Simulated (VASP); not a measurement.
Sr, 2 atoms in the cell. Symmetry: Fd-3m, No. 227, cubic system. Conventional cell: a = 9.116 Å, b = 9.116 Å, c = 9.116 Å, α = 90.00°, β = 90.00°, γ = 90.00°. Within 5.2 Å of Sr (site symmetry -43m) lie 4 Sr at 3.95 Å. This isn't the form of Sr at room conditions, which is fcc.

* Program: VASP 6.6.1
* Task: single point
* Functional: PBEsol
* Potentials or basis: VASP PAW PBE potentials, release 64 (Sr_sv)
* Cutoff: 520 eV
* k mesh: 9 × 9 × 9
* Occupations: fermi-dirac, width 0.05 eV
* Spin: no spin polarisation
* Dipole correction: no
* Further INCAR settings: ALGO = Normal; EDIFF = 1e-07; NBANDS = 17

Potentials or basis: VASP PAW PBE potentials, release 64 (Sr_sv).

Command:

```bash
$ cat potpaw_PBE.64/Sr_sv/POTCAR > POTCAR
$ mpirun -np 1 vasp_std > vasp.out
```

Hardware: 1 thread of Oxide Virtual Turin-like Processor, with other jobs on the host.

Question: How long does it take, and how much memory?

Answer: Run time: 2.5 min on 1 thread of Oxide Virtual Turin-like Processor (shared host), peak memory 0.32 GiB. Counts: scf iterations 15, k points 35.
